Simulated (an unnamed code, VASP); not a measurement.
Two plane-wave programs on Zn4Se3S

```
CELL_PARAMETERS angstrom
4.00308 0.00000 0.00000
0.00000 4.00308 0.00000
0.00000 0.00000 11.31617
ATOMIC_POSITIONS crystal
Zn 0.50000 0.00000 0.88484
Zn 0.00000 0.50000 0.11516
Zn 0.50000 0.00000 0.37156
Zn 0.00000 0.50000 0.62843
Se 0.50000 0.50000 0.24342
Se 0.00000 0.00000 0.50000
Se 0.50000 0.50000 0.75658
S 0.00000 0.00000 0.00000
```

Alike in both runs: functional PBE; k mesh 8 × 8 × 4; occupations gaussian, width 0.02 eV; no spin polarisation.

The unnamed code relaxed the structure, and its values are those at the end. VASP's run is a single point on that final structure, the one shown.

|  | VASP | unnamed code |
| --- | --- | --- |
| version | VASP 6.6.1 | unnamed code |
| potentials or method | VASP PAW PBE potentials, release 64 (Zn, Se, S) | scalar-relativistic, plane waves, PAW |
| plane-wave cutoff (eV) | 520 | 420 |
| valence electrons in the cell | 72 | 102 |

The unnamed code gave:

| Quantity | Value |
| --- | --- |
| gap on the k mesh at the Fermi level (eV) | 1.30 |
| least direct gap on the mesh (eV) | 1.30 |
| pressure (GPa) | 0.0 |

Q: Which values does VASP return?

A: gap on the k mesh at the Fermi level (eV): 1.30; least direct gap on the mesh (eV): 1.30; pressure (GPa): 0.2.

With one functional, cell and mesh, what is left measures potentials, basis and numerics. VASP's potentials hold 72 valence electrons a cell and the unnamed code's 102, so a difference there can come from the potentials and not from the codes.

Cost of the runs:

- unnamed code: 14 s of wall time on 4 threads of an Intel Xeon 6975P-C (Granite Rapids), started by `dft run input.yaml --threads 4 --pin off --max-ram 8192MiB --backend cpu --events-out ev --progress --plain --runs-dir out`.

Each run was timed once on a host shared with other jobs, which can slow it. The unnamed code's time covers its whole relaxation, of 2 steps. The unnamed code was a development build.
